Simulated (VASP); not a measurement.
# WS2 in VASP: further runs

Runs on WS2. Level: PBE+D3(BJ). Tasks: single point.

Program: VASP 6.6.1. These are calculated values, not measurements. Logs are shortened: lines on timing, memory, paths and dates and some standing lists are left out, and cuts for length are marked.

### 1 The cell of the first run

The cell holds a slab with vacuum, 3 atoms: a = 3.159 Å, b = 3.159 Å, c = 32.000 Å, α = 90.00°, β = 90.00°, γ = 120.00°.

### 2 Single point, PBE+D3(BJ)

The input, INCAR:

```
ALGO = Normal
DIPOL = 0.5 0.5 0.500
EDIFF = 1E-6
ENCUT = 400
GGA = PE
GGA_COMPAT = False
IDIPOL = 3
ISIF = 2
ISMEAR = 0
IVDW = 12
LASPH = True
LCHARG = False
LDIPOL = True
LREAL = False
LWAVE = False
NBANDS = 20
NELM = 120
NELMDL = -8
PREC = Accurate
SIGMA = 0.02
```

The input, KPOINTS:

```
k-points
0
Gamma
  12 12 1
```

The input, POSCAR:

```
WS2
1.0
    3.1594834393      0.0000000000      0.0000000000
   -1.5797417196      2.7361929212      0.0000000000
    0.0000000000      0.0000000000     32.0000000000
W S
1 2
Direct
    0.0000000000      0.0000000000      0.5000000000
    0.3333333333      0.6666666667      0.5492465713
    0.3333333333      0.6666666667      0.4507534287
```

Potentials or basis: VASP PAW PBE potentials, release 64 (W_sv, S).

Command:

```bash
$ cat potpaw_PBE.64/W_sv/POTCAR potpaw_PBE.64/S/POTCAR > POTCAR
$ mpirun -np 1 vasp_std > vasp.out
```

OUTCAR:

```text
EDIFF = 1E-6
   ENCUT = 400
   GGA = PE
   ISIF = 2
   ISMEAR = 0
   IVDW = 12
   LASPH = True
   LREAL = False
   NELM = 120
   NELMDL = -8
   PREC = Accurate
 IVDW          = 12

 ion  position               nearest neighbor table
   1  0.000  0.000  0.500-   2 2.41   3 2.41   2 2.41   3 2.41   2 2.41   3 2.41
   2  0.333  0.667  0.549-   1 2.41   1 2.41   1 2.41
   3  0.333  0.667  0.451-   1 2.41   1 2.41   1 2.41

  LATTYP: Found a hexagonal cell.
 ALAT       =     3.1594834393
 C/A-ratio  =    10.1282379271

  Lattice vectors:

 A1 = (   3.1594834393,   0.0000000000,   0.0000000000)
 A2 = (  -1.5797417196,   2.7361929212,   0.0000000000)
 A3 = (   0.0000000000,   0.0000000000,  32.0000000000)

Analysis of symmetry for initial positions (statically):
=====================================================================
 Subroutine PRICEL returns:
 Original cell was already a primitive cell.

 Routine SETGRP: Setting up the symmetry group for a
 hexagonal supercell.

 Subroutine GETGRP returns: Found 12 space group operations
 (whereof 12 operations were pure point group operations)
 out of a pool of 24 trial point group operations.

The static configuration has the point symmetry D_3h.

Analysis of symmetry for dynamics (positions and initial velocities):
=====================================================================
 Subroutine PRICEL returns:
 Original cell was already a primitive cell.

 Routine SETGRP: Setting up the symmetry group for a
 hexagonal supercell.

 Subroutine GETGRP returns: Found 12 space group operations
 (whereof 12 operations were pure point group operations)
 out of a pool of 24 trial point group operations.

The dynamic configuration has the point symmetry D_3h.

 Subroutine INISYM returns: Found 12 space group operations
 (whereof 12 operations are pure point group operations),
 and found     1 'primitive' translations

----------------------------------------------------------------------------------------

                                     Primitive cell

  volume of cell :     276.6386

  direct lattice vectors                    reciprocal lattice vectors
     3.159483439  0.000000000  0.000000000     0.316507435  0.182735653  0.000000000
    -1.579741720  2.736192921  0.000000000     0.000000000  0.365471306  0.000000000
     0.000000000  0.000000000 32.000000000     0.000000000  0.000000000  0.031250000

  length of vectors
     3.159483439  3.159483439 32.000000000     0.365471306  0.365471306  0.031250000

  position of ions in fractional coordinates (direct lattice)
     0.000000000  0.000000000  0.500000000
     0.333333333  0.666666667  0.549246571
     0.333333333  0.666666667  0.450753429

  ion indices of the primitive-cell ions
   primitive index   ion index
                 1           1
                 2           2
                 3           3

----------------------------------------------------------------------------------------

 KPOINTS: k-points

Automatic generation of k-mesh.
 Grid dimensions read from file:
 generate k-points for:   12   12    1

 Generating k-lattice:

  Cartesian coordinates                     Fractional coordinates (reciprocal lattice)
     0.026375620  0.015227971  0.000000000     0.083333333 -0.000000000  0.000000000
     0.000000000  0.030455942  0.000000000     0.000000000  0.083333333  0.000000000
     0.000000000  0.000000000  0.031250000     0.000000000  0.000000000  1.000000000

  Length of vectors
     0.030455942  0.030455942  0.031250000

  Shift w.r.t. Gamma in fractional coordinates (k-lattice)
     0.000000000  0.000000000  0.000000000

 Subroutine IBZKPT returns following result:
 ===========================================

 Found     19 irreducible k-points:

 Following reciprocal coordinates:
            Coordinates               Weight
  0.000000  0.000000  0.000000      1.000000
  0.083333 -0.000000  0.000000      6.000000
  0.166667 -0.000000  0.000000      6.000000
  0.250000  0.000000  0.000000      6.000000
  0.333333 -0.000000  0.000000      6.000000
  0.416667 -0.000000  0.000000      6.000000
[... 11 lines left out ...]
  0.333333  0.250000  0.000000     12.000000
  0.333333  0.333333  0.000000      2.000000
   k-points           NKPTS =     19   k-points in BZ     NKDIM =     19   number of bands    NBANDS=     20
   number of dos      NEDOS =    301   number of ions     NIONS =      3
   total plane-waves  NPLWV = 120960
   dimension x,y,z NGX =    24 NGY =   24 NGZ =  210
   dimension x,y,z NGXF=    48 NGYF=   48 NGZF=  420
   ions per type =               1   2
   NGX,Y,Z   is equivalent  to a cutoff of  12.63, 12.63, 10.91 a.u.
   NGXF,Y,Z  is equivalent  to a cutoff of  25.26, 25.26, 21.82 a.u.
 SYSTEM =  unknown system
   PREC   = accura    normal or accurate (medium, high low for compatibility)
   ISTART =      0    job   : 0-new  1-cont  2-samecut
   ICHARG =      2    charge: 1-file 2-atom 10-const
   ISPIN  =      1    spin polarized calculation?
   LNONCOLLINEAR =      F non collinear calculations
   LSORBIT =      F    spin-orbit coupling
   LASPH  =      T    aspherical Exc in radial PAW
   ENCUT  =  400.0 eV  29.40 Ry    5.42 a.u.   5.15  5.15 52.18*2*pi/ulx,y,z
   NELM   =    120;   NELMIN=  2; NELMDL= -8     # of ELM steps
   EDIFF  = 0.1E-05   stopping-criterion for ELM
   LREAL  =      F    real-space projection
   EDIFFG = 0.1E-04   stopping-criterion for IOM
   NSW    =      0    number of steps for IOM
   IBRION =     -1    ionic relax: 0-MD 1-quasi-New 2-CG
   NFREE  =      0    steps in history (QN), initial steepest desc. (CG)
   ISIF   =      2    stress and relaxation
   ISYM   =      2    0-nonsym 1-usesym 2-fastsym
   POTIM  = 0.5000    time-step for ionic-motion
   TEBEG  =    0.0;   TEEND  =   0.0 temperature during run
   PSTRESS=    0.0 pullay stress
   NELECT =      26.0000    total number of electrons
   NUPDOWN=      -1.0000    fix difference up-down
   EMIN   =  10.00;   EMAX   =-10.00  energy-range for DOS
   EFERMI =   0.00;   METHOD = LEGACY
   ISMEAR =     0;   SIGMA  =   0.02  broadening in eV -4-tet -1-fermi 0-gaus
   EFERMI_NEDOS =   21; number of points for ismear=-14 and -15
   IALGO  =     38    algorithm
   IMIX   =      4    mixing-type and parameters
     AMIX     =   0.40;   BMIX     =  1.00
     AMIX_MAG =   1.60;   BMIX_MAG =  1.00
  volume/ion in A,a.u.               =      92.21       622.28
  Fermi-wavevector in a.u.,A,eV,Ry     =   0.744323  1.406567  7.537864  0.554017
  Thomas-Fermi vector in A             =   1.839648
   LORBIT       =      0    0 simple, 1 ext, 2 COOP (PROOUT), +10 PAW based schemes
   GGA     = PE    functional components
   LHFCALC =     F    Hartree Fock is set to
   AEXX    =    0.0000 exact exchange contribution
   IVDW    =    12    specifies the selected vdW correction
   LEPSILON=     F    determine dielectric tensor
   LRPA    =     F    only Hartree local field effects (RPA)
 non-spin polarized calculation
 Gauss-broadening in eV      SIGMA  =   0.02
  energy-cutoff  :      400.00
  volume of cell :      276.64
 maximum number of plane-waves:      5055
 NGX is ok and might be reduce to    24
   NGX = 11   NGY = 11   NGZ =105

 dipolmoment           0.000000      0.000000      0.000000 electrons x Angstroem

 number of electron      25.9999995 magnetization

 dipolmoment           0.000000      0.000000     -0.000000 electrons x Angstroem

 Free energy of the ion-electron system (eV)
  ---------------------------------------------------
  ext. energy  EPLUGINS =         0.00000000
  ---------------------------------------------------
  free energy    TOTEN  =       -23.66448974 eV

  energy without entropy =      -23.66448974  energy(sigma->0) =      -23.66448974

 E-fermi :  -3.1149     XC(G=0):  -2.4594

 val. band max:       -3.2484203012   @ k =   0.3333   0.3333   0.0000
 cond. band min:      -1.3256561727   @ k =   0.3333   0.3333   0.0000
 fundamental gap:      1.9227641285
 Fermi energy:        -3.1149152076

 k-point     1 :       0.0000    0.0000    0.0000
  band No.  band energies     occupation
      1     -77.2563      2.00000
      2     -41.5068      2.00000
      3     -41.3331      2.00000
      4     -41.3331      2.00000
      5     -18.0723      2.00000
      6     -16.4476      2.00000
[... 12 lines left out ...]
     19       2.0376      0.00000
     20       2.3542      0.00000

 k-point     2 :       0.0833   -0.0000    0.0000
  band No.  band energies     occupation
      1     -77.2551      2.00000
      2     -41.5024      2.00000
      3     -41.3577      2.00000
      4     -41.3388      2.00000
      5     -17.9548      2.00000
      6     -16.4034      2.00000
[... 12 lines left out ...]
     19       2.1784      0.00000
     20       2.5730      0.00000

 k-point     3 :       0.1667   -0.0000    0.0000
  band No.  band energies     occupation
      1     -77.2517      2.00000
      2     -41.4904      2.00000
      3     -41.4242      2.00000
      4     -41.3543      2.00000
      5     -17.6202      2.00000
      6     -16.2779      2.00000
[... 12 lines left out ...]
     19       2.5873      0.00000
     20       3.0124      0.00000

 k-point     4 :       0.2500    0.0000    0.0000
  band No.  band energies     occupation
      1     -77.2470      2.00000
      2     -41.5138      2.00000
      3     -41.4738      2.00000
      4     -41.3754      2.00000
      5     -17.1220      2.00000
      6     -16.0930      2.00000
[... 314 lines left out ...]
 k-point    18 :       0.3333    0.2500    0.0000
  band No.  band energies     occupation
      1     -77.2361      2.00000
      2     -41.6278      2.00000
      3     -41.5212      2.00000
      4     -41.4346      2.00000
      5     -15.6477      2.00000
      6     -15.5297      2.00000
[... 12 lines left out ...]
     19       4.5299      0.00000
     20       5.8782      0.00000

 k-point    19 :       0.3333    0.3333    0.0000
  band No.  band energies     occupation
      1     -77.2355      2.00000
      2     -41.5991      2.00000
      3     -41.5648      2.00000
      4     -41.4324      2.00000
      5     -15.5510      2.00000
      6     -15.4853      2.00000
[... 12 lines left out ...]
     19       3.9094      0.00000
     20       6.0877      0.00000

------------------------ aborting loop because EDIFF is reached ----------------------------------------

 vacuum level on the upper side and lower side of the slab       (xc-potential included)        -0.012        -0.012

 Edisp (eV)   -0.92976

 E8    (eV) :    -0.4184

  FORCE on cell =-STRESS in cart. coord.  units (eV):
  Direction    XX          YY          ZZ          XY          YZ          ZX
  --------------------------------------------------------------------------------------
  -------------------------------------------------------------------------------------
  Total      -0.00654    -0.00654    -0.00478    -0.00000     0.00000     0.00000
  in kB      -0.03790    -0.03790    -0.02769    -0.00000     0.00000     0.00000
  external pressure =       -0.03 kB  Pullay stress =        0.00 kB

 VOLUME and BASIS-vectors are now :
 -----------------------------------------------------------------------------
  energy-cutoff  :      400.00
  volume of cell :      276.64
      direct lattice vectors                 reciprocal lattice vectors
     3.159483439  0.000000000  0.000000000     0.316507435  0.182735653  0.000000000
    -1.579741720  2.736192921  0.000000000     0.000000000  0.365471306  0.000000000
     0.000000000  0.000000000 32.000000000     0.000000000  0.000000000  0.031250000

 POSITION                                       TOTAL-FORCE (eV/Angst)
 -----------------------------------------------------------------------------------
      0.00000      0.00000     16.00000         0.000000      0.000000      0.000000
     -0.00000      1.82413     17.57589        -0.000000     -0.000000      0.007289
     -0.00000      1.82413     14.42411        -0.000000      0.000000     -0.007289
 -----------------------------------------------------------------------------------
    total drift:                                0.000000     -0.000000     -0.000000

  FREE ENERGIE OF THE ION-ELECTRON SYSTEM (eV)
  ---------------------------------------------------
  free  energy   TOTEN  =       -24.5942520581 eV

  energy  without entropy=      -24.5942520581  energy(sigma->0) =      -24.59425206

 vacuum level on the upper side and lower side of the slab         2.397         2.397
```

Wall time 3.2 min (1 thread of Intel Xeon 8481C, shared host); peak memory 0.35 GiB.

What came out:

- Free energy: -24.5943 eV
- Largest force: 0.007 eV/Å
- Band gap on the k mesh: 1.92 eV
- Dispersion energy per atom: -0.310 eV

Forces in eV/Å, atoms in the order of the input:
```
W    0.000  0.000  0.000
S    0.000  0.000  0.007
S    0.000  0.000 -0.007
```

Caveat: spin-orbit coupling is left out, which moves the levels of the heavy elements.

### 3 Single point, PBE+D3(BJ)

The input, INCAR:

```
PREC = Accurate ; ENCUT = 400
EDIFF = 1E-6 ; ISMEAR = 0
SIGMA = 0.1 ; LREAL = False
LASPH = True ; NELM = 120
ALGO = Normal ; ISIF = 2
LWAVE = False ; LCHARG = False
LDIPOL = True ; IDIPOL = 3
DIPOL = 0.5 0.5 0.500 ; GGA = PE
IVDW = 12 ; NBANDS = 20
GGA_COMPAT = False ; NELMDL = -8
```

The input, KPOINTS:

```
Automatic mesh
0
Gamma
  6 6 1
```

The input, POSCAR:

```
WS2
1.0
    3.1595130650      0.0000000000      0.0000000000
   -1.5797565325      2.7362185779      0.0000000000
    0.0000000000      0.0000000000     32.0000000000
W S
1 2
Direct
    0.0000000000      0.0000000000      0.5000000000
    0.3333333333      0.6666666667      0.5492590552
    0.3333333333      0.6666666667      0.4507409448
```

Potentials or basis: VASP PAW PBE potentials, release 64 (W_sv, S).

Command:

```bash
$ cat potpaw_PBE.64/W_sv/POTCAR potpaw_PBE.64/S/POTCAR > POTCAR
$ mpirun -np 1 vasp_std > vasp.out
```

It took 99 s on 1 thread of Intel Xeon 8481C, shared host; peak memory 0.33 GiB.

It converged, with:

```
Free energy                : -24.5916 eV
Band gap on the k mesh     : 1.92 eV
Dispersion energy per atom : -0.310 eV
```

Forces in eV/Å, atoms in the order of the input:
```
W    0.000  0.000  0.000
S    0.000  0.000  0.003
S    0.000  0.000 -0.003
```

Levels at points of the mesh, in eV from the valence-band top:
```csv
k point,band 10,band 11,band 12,band 13,band 14,band 15,band 16,band 17
"(0.00, 0.00, 0.00)",-2.21,-1.57,-1.57,-0.14,2.93,2.93,3.07,3.07
"(0.50, 0.00, 0.00)",-3.40,-2.22,-1.22,-0.96,2.95,3.37,4.06,4.75
```

Caveat: spin-orbit coupling is left out, which moves the levels of the heavy elements.
